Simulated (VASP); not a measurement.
# SiC: single point with PBE0

Crystal: SiC.

```xyz
2
Lattice="0.0000 2.1784 2.1784 2.1784 0.0000 2.1784 2.1784 2.1784 0.0000" Properties=species:S:1:pos:R:3 pbc="T T T"
Si    0.0000    0.0000    0.0000
C     1.0892    1.0892    1.0892
```

* Program: VASP 6.6.1
* Task: single point
* Functional: PBE0
* Potentials or basis: VASP PAW PBE potentials, release 64 (Si, C)
* Cutoff: 520 eV
* k mesh: 8 × 8 × 8
* Occupations: gaussian, width 0.01 eV
* Spin: no spin polarisation
* Dipole correction: no
* Grid for exact exchange (PRECFOCK): Normal
* Further INCAR settings: ALGO = Normal; EDIFF = 1e-06; NBANDS = 11
* Share of exact exchange: 0.25

```json
{"Pressure": "-1.8 GPa", "Band gap on the k mesh": "2.96 eV (least direct gap 6.48 eV)"}
```

Levels at points of the mesh, in eV from the valence-band top:
```
           k point  band 1  band 2  band 3  band 4  band 5  band 6  band 7  band 8  band 9
(0.00, 0.00, 0.00)  -17.05    0.00    0.00    0.00    8.30    9.34    9.34    9.34   16.87
(0.50, 0.00, 0.00)  -13.19   -9.41   -1.16   -1.16    7.39    9.24    9.24   12.33   18.67
(0.50, 0.50, 0.00)  -11.62   -8.59   -3.51   -3.51    2.96    6.12   16.73   16.73   17.54
```

It took 44 min on 1 thread of Intel Xeon 8259CL, with other jobs on the host, peak memory 0.16 GiB.

Caveat: the PAW data sets were made with another functional, which shifts forces and pressure a little. A k mesh can miss the band edges.
